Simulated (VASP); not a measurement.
# Ga4Sb3As (P-4m2) in VASP: settings compared

Ga4Sb3As is run at these levels: PBE, r2SCAN; tasks: single point.

Program: VASP 6.6.1. These are calculated values, not measurements. Logs are shortened: lines on timing, memory, paths and dates and some standing lists are left out, and cuts for length are marked.

**1. The cell of the first run**

The structure is tetragonal, space group P-4m2 (No. 115). Conventional cell: a = 4.261 Å, b = 4.261 Å, c = 12.007 Å, α = 90.00°, β = 90.00°, γ = 90.00°. As (site symmetry -4m2) has 4 Ga at 2.52 Å within 3.3 Å. Within 3.3 Å of Ga (site symmetry 2mm) lie 2 As at 2.52 Å and 2 Sb at 2.64 Å. Within 3.5 Å of Ga (site symmetry 2mm) lie 4 Sb at 2.63 to 2.64 Å. Sb (site symmetry 2mm) has 4 Ga at 2.63 to 2.64 Å within 3.5 Å. Sb (site symmetry -4m2) has 4 Ga at 2.64 Å within 3.5 Å.

**2. Single point, PBE**

Input file INCAR:

```
SYSTEM = Ga4Sb3As
PREC = Accurate ; ENCUT = 500
EDIFF = 1E-6 ; ISMEAR = -1
SIGMA = 0.02 ; LREAL = .False.
LASPH = .True. ; NELM = 120
ALGO = Normal ; ISIF = 2
LWAVE = .False. ; LCHARG = .False.
GGA = PE ; NBANDS = 46
GGA_COMPAT = .False.
```

Input file KPOINTS:

```
Automatic mesh
0
Gamma
  6 6 2
  0 0 0
```

Input file POSCAR:

```
Ga4Sb3As
1.0
    4.2611837638      0.0000000000      0.0000000000
    0.0000000000      4.2611837638      0.0000000000
    0.0000000000      0.0000000000     12.0068862533
As Ga Sb
1 4 3
Direct
    0.0000000000      0.0000000000      0.0000000000
    0.0000000000      0.5000000000      0.8875388078
    0.5000000000      0.0000000000      0.6293594442
    0.0000000000      0.5000000000      0.3706405558
    0.5000000000      0.0000000000      0.1124611922
    0.5000000000      0.5000000000      0.7583860015
    0.0000000000      0.0000000000      0.5000000000
    0.5000000000      0.5000000000      0.2416139985
```

Potentials or basis: VASP PAW PBE potentials, release 64 (As, Ga_d, Sb).

Launch:

```sh
cat potpaw_PBE.64/As/POTCAR potpaw_PBE.64/Ga_d/POTCAR potpaw_PBE.64/Sb/POTCAR > POTCAR
mpirun -np 1 vasp_std > vasp.out
```

OUTCAR:

```text
SYSTEM = Ga4Sb3As
   PREC = Accurate
   ENCUT = 500
   EDIFF = 1E-6
   ISMEAR = -1
   LREAL = .False.
   LASPH = .True.
   NELM = 120
   ISIF = 2
   GGA = PE

 ion  position               nearest neighbor table
   1  0.000  0.000  0.000-   2 2.52   5 2.52   2 2.52   5 2.52
   2  0.000  0.500  0.888-   1 2.52   1 2.52   6 2.64   6 2.64
   3  0.500  0.000  0.629-   6 2.63   6 2.63   7 2.64   7 2.64
   4  0.000  0.500  0.371-   8 2.63   8 2.63   7 2.64   7 2.64
   5  0.500  0.000  0.112-   1 2.52   1 2.52   8 2.64   8 2.64
   6  0.500  0.500  0.758-   3 2.63   3 2.63   2 2.64   2 2.64
   7  0.000  0.000  0.500-   3 2.64   4 2.64   4 2.64   3 2.64
   8  0.500  0.500  0.242-   4 2.63   4 2.63   5 2.64   5 2.64

  LATTYP: Found a simple tetragonal cell.
 ALAT       =     4.2611837638
 C/A-ratio  =     2.8177349110

  Lattice vectors:

 A1 = (   4.2611837638,   0.0000000000,   0.0000000000)
 A2 = (   0.0000000000,   4.2611837638,   0.0000000000)
 A3 = (   0.0000000000,   0.0000000000,  12.0068862533)

Analysis of symmetry for initial positions (statically):
=====================================================================
 Subroutine PRICEL returns:
 Original cell was already a primitive cell.

 Routine SETGRP: Setting up the symmetry group for a
 simple tetragonal supercell.

 Subroutine GETGRP returns: Found  8 space group operations
 (whereof  8 operations were pure point group operations)
 out of a pool of 16 trial point group operations.

The static configuration has the point symmetry D_2d.

Analysis of symmetry for dynamics (positions and initial velocities):
=====================================================================
 Subroutine PRICEL returns:
 Original cell was already a primitive cell.

 Routine SETGRP: Setting up the symmetry group for a
 simple tetragonal supercell.

 Subroutine GETGRP returns: Found  8 space group operations
 (whereof  8 operations were pure point group operations)
 out of a pool of 16 trial point group operations.

The dynamic configuration has the point symmetry D_2d.

 Subroutine INISYM returns: Found  8 space group operations
 (whereof  8 operations are pure point group operations),
 and found     1 'primitive' translations

----------------------------------------------------------------------------------------

                                     Primitive cell

  volume of cell :     218.0173

  direct lattice vectors                    reciprocal lattice vectors
     4.261183764  0.000000000  0.000000000     0.234676572  0.000000000  0.000000000
     0.000000000  4.261183764  0.000000000     0.000000000  0.234676572  0.000000000
     0.000000000  0.000000000 12.006886253     0.000000000  0.000000000  0.083285540

  length of vectors
     4.261183764  4.261183764 12.006886253     0.234676572  0.234676572  0.083285540

  position of ions in fractional coordinates (direct lattice)
     0.000000000  0.000000000  0.000000000
     0.000000000  0.500000000  0.887538808
     0.500000000  0.000000000  0.629359444
     0.000000000  0.500000000  0.370640556
     0.500000000  0.000000000  0.112461192
     0.500000000  0.500000000  0.758386001
     0.000000000  0.000000000  0.500000000
     0.500000000  0.500000000  0.241613999

  ion indices of the primitive-cell ions
   primitive index   ion index
                 1           1
                 2           2
                 3           3
                 4           4
                 5           5
                 6           6
                 7           7
                 8           8

----------------------------------------------------------------------------------------

 KPOINTS: Automatic mesh

Automatic generation of k-mesh.
 Grid dimensions read from file:
 generate k-points for:    6    6    2

 Generating k-lattice:

  Cartesian coordinates                     Fractional coordinates (reciprocal lattice)
     0.039112762  0.000000000  0.000000000     0.166666667  0.000000000  0.000000000
     0.000000000  0.039112762  0.000000000     0.000000000  0.166666667  0.000000000
     0.000000000  0.000000000  0.041642770     0.000000000  0.000000000  0.500000000

  Length of vectors
     0.039112762  0.039112762  0.041642770

  Shift w.r.t. Gamma in fractional coordinates (k-lattice)
     0.000000000  0.000000000  0.000000000

 Subroutine IBZKPT returns following result:
 ===========================================

 Found     20 irreducible k-points:

 Following reciprocal coordinates:
            Coordinates               Weight
  0.000000  0.000000  0.000000      1.000000
  0.166667  0.000000  0.000000      4.000000
  0.333333  0.000000  0.000000      4.000000
  0.500000  0.000000  0.000000      2.000000
  0.166667  0.166667  0.000000      4.000000
  0.333333  0.166667  0.000000      8.000000
[... 12 lines left out ...]
  0.500000  0.333333  0.500000      4.000000
  0.500000  0.500000  0.500000      1.000000
   k-points           NKPTS =     20   k-points in BZ     NKDIM =     20   number of bands    NBANDS=     46
   number of dos      NEDOS =    301   number of ions     NIONS =      8
   total plane-waves  NPLWV =  92160
   dimension x,y,z NGX =    32 NGY =   32 NGZ =   90
   dimension x,y,z NGXF=    64 NGYF=   64 NGZF=  180
   ions per type =               1   4   3
   NGX,Y,Z   is equivalent  to a cutoff of  12.48, 12.48, 12.46 a.u.
   NGXF,Y,Z  is equivalent  to a cutoff of  24.97, 24.97, 24.92 a.u.
 SYSTEM =  Ga4Sb3As
   PREC   = accura    normal or accurate (medium, high low for compatibility)
   ISTART =      0    job   : 0-new  1-cont  2-samecut
   ICHARG =      2    charge: 1-file 2-atom 10-const
   ISPIN  =      1    spin polarized calculation?
   LNONCOLLINEAR =      F non collinear calculations
   LSORBIT =      F    spin-orbit coupling
   LASPH  =      T    aspherical Exc in radial PAW
   ENCUT  =  500.0 eV  36.75 Ry    6.06 a.u.   7.77  7.77 21.89*2*pi/ulx,y,z
   NELM   =    120;   NELMIN=  2; NELMDL= -5     # of ELM steps
   EDIFF  = 0.1E-05   stopping-criterion for ELM
   LREAL  =      F    real-space projection
   EDIFFG = 0.1E-04   stopping-criterion for IOM
   NSW    =      0    number of steps for IOM
   IBRION =     -1    ionic relax: 0-MD 1-quasi-New 2-CG
   NFREE  =      0    steps in history (QN), initial steepest desc. (CG)
   ISIF   =      2    stress and relaxation
   ISYM   =      2    0-nonsym 1-usesym 2-fastsym
   POTIM  = 0.5000    time-step for ionic-motion
   TEBEG  =    0.0;   TEEND  =   0.0 temperature during run
   PSTRESS=    0.0 pullay stress
   NELECT =      72.0000    total number of electrons
   NUPDOWN=      -1.0000    fix difference up-down
   EMIN   =  10.00;   EMAX   =-10.00  energy-range for DOS
   EFERMI =   0.00;   METHOD = LEGACY
   ISMEAR =    -1;   SIGMA  =   0.02  broadening in eV -4-tet -1-fermi 0-gaus
   EFERMI_NEDOS =   21; number of points for ismear=-14 and -15
   IALGO  =     38    algorithm
   IMIX   =      4    mixing-type and parameters
     AMIX     =   0.40;   BMIX     =  1.00
     AMIX_MAG =   1.60;   BMIX_MAG =  1.00
  volume/ion in A,a.u.               =      27.25       183.91
  Fermi-wavevector in a.u.,A,eV,Ry     =   1.131589  2.138393 17.422172  1.280493
  Thomas-Fermi vector in A             =   2.268288
   LORBIT       =      0    0 simple, 1 ext, 2 COOP (PROOUT), +10 PAW based schemes
   GGA     = PE    functional components
   LHFCALC =     F    Hartree Fock is set to
   AEXX    =    0.0000 exact exchange contribution
   IVDW    =     0    specifies the selected vdW correction
   LEPSILON=     F    determine dielectric tensor
   LRPA    =     F    only Hartree local field effects (RPA)
 non-spin polarized calculation
  energy-cutoff  :      500.00
  volume of cell :      218.02
 maximum number of plane-waves:      5572
 NGX is ok and might be reduce to    32
   NGX = 15   NGY = 15   NGZ = 43

 number of electron      72.0000003 magnetization

 Free energy of the ion-electron system (eV)
  ---------------------------------------------------
  ext. energy  EPLUGINS =         0.00000000
  ---------------------------------------------------
  free energy    TOTEN  =       -30.12807595 eV

  energy without entropy =      -30.12710457  energy(sigma->0) =      -30.12759026

 E-fermi :   4.6669     XC(G=0):  -9.1772

 val. band max:        4.6636865304   @ k =   0.0000   0.0000   0.0000
 cond. band min:       4.8405209363   @ k =   0.5000   0.0000   0.0000
 fundamental gap:      0.1768344059
 Fermi energy:         4.6668810299

 k-point     1 :       0.0000    0.0000    0.0000
  band No.  band energies     occupation
      1     -10.4451      2.00000
      2     -10.3952      2.00000
      3     -10.3879      2.00000
      4     -10.3879      2.00000
      5     -10.3662      2.00000
      6     -10.3662      2.00000
[... 38 lines left out ...]
     45       7.6199      0.00000
     46       7.7965      0.00000

 k-point     2 :       0.1667    0.0000    0.0000
  band No.  band energies     occupation
      1     -10.4432      2.00000
      2     -10.3995      2.00000
      3     -10.3895      2.00000
      4     -10.3867      2.00000
      5     -10.3677      2.00000
      6     -10.3677      2.00000
[... 38 lines left out ...]
     45       7.9987      0.00000
     46       8.6276      0.00000

 k-point     3 :       0.3333    0.0000    0.0000
  band No.  band energies     occupation
      1     -10.4417      2.00000
      2     -10.4096      2.00000
      3     -10.3915      2.00000
      4     -10.3836      2.00000
      5     -10.3711      2.00000
      6     -10.3670      2.00000
[... 822 lines left out ...]
     45      10.1891      0.00000
     46      10.6488      0.00000

 k-point    20 :       0.5000    0.5000    0.5000
  band No.  band energies     occupation
      1     -10.4601      2.00000
      2     -10.4252      2.00000
      3     -10.4149      2.00000
      4     -10.3746      2.00000
      5     -10.3576      2.00000
      6     -10.3576      2.00000
[... 38 lines left out ...]
     45      11.5241      0.00000
     46      11.5248      0.00000

------------------------ aborting loop because EDIFF is reached ----------------------------------------

  FORCE on cell =-STRESS in cart. coord.  units (eV):
  Direction    XX          YY          ZZ          XY          YZ          ZX
  --------------------------------------------------------------------------------------
  -------------------------------------------------------------------------------------
  Total        3.1207702      3.1207702      3.0681918      0.0000000      0.0000000      0.0000000
  in kB       22.9340866     22.9340866     22.5476959      0.0000000      0.0000000      0.0000000
  external PRESSURE =      22.8052897 kB  Pullay stress =       0.0000000 kB

 VOLUME and BASIS-vectors are now :
 -----------------------------------------------------------------------------
  energy-cutoff  :      500.00
  volume of cell :      218.02
      direct lattice vectors                 reciprocal lattice vectors
     4.261183764  0.000000000  0.000000000     0.234676572  0.000000000  0.000000000
     0.000000000  4.261183764  0.000000000     0.000000000  0.234676572  0.000000000
     0.000000000  0.000000000 12.006886253     0.000000000  0.000000000  0.083285540

 POSITION                                       TOTAL-FORCE (eV/Angst)
 -----------------------------------------------------------------------------------
      0.00000      0.00000      0.00000         0.000000      0.000000      0.000000
      0.00000      2.13059     10.65658         0.000000      0.000000      0.032079
      2.13059      0.00000      7.55665         0.000000      0.000000     -0.001758
      0.00000      2.13059      4.45024         0.000000      0.000000      0.001758
      2.13059      0.00000      1.35031        -0.000000      0.000000     -0.032079
      2.13059      2.13059      9.10585         0.000000     -0.000000     -0.013277
      0.00000      0.00000      6.00344         0.000000      0.000000      0.000000
      2.13059      2.13059      2.90103         0.000000     -0.000000      0.013277
 -----------------------------------------------------------------------------------
    total drift:                                0.000000      0.000000     -0.000000

  FREE ENERGIE OF THE ION-ELECTRON SYSTEM (eV)
  ---------------------------------------------------
  free  energy   TOTEN  =       -30.1280759487 eV

  energy  without entropy=      -30.1271045743  energy(sigma->0) =      -30.12759026
```

Run time: 3.2 min. Hardware: 1 thread of Oxide Virtual Turin-like, shared host; peak memory 0.37 GiB.

What came out:

| Item | Value |
| --- | --- |
| Free energy | -30.1281 eV |
| Pressure | 2.3 GPa |
| Largest force | 0.032 eV/Å |
| Band gap on the k mesh | zero (filled and empty bands touch) |

Forces in eV/Å, atoms in the order of the input:
```
As   0.000  0.000  0.000
Ga   0.000  0.000  0.032
Ga   0.000  0.000 -0.002
Ga   0.000  0.000  0.002
Ga   0.000  0.000 -0.032
Sb   0.000  0.000 -0.013
Sb   0.000  0.000  0.000
Sb   0.000  0.000  0.013
```

Caveat: semilocal functionals underestimate gaps, and a narrow one can read as zero; spin-orbit coupling is left out, which moves the levels of the heavy elements.

(Continued in part 2 of 2.)

The gap in the log of VASP goes by the Fermi energy; the results here count the filled bands.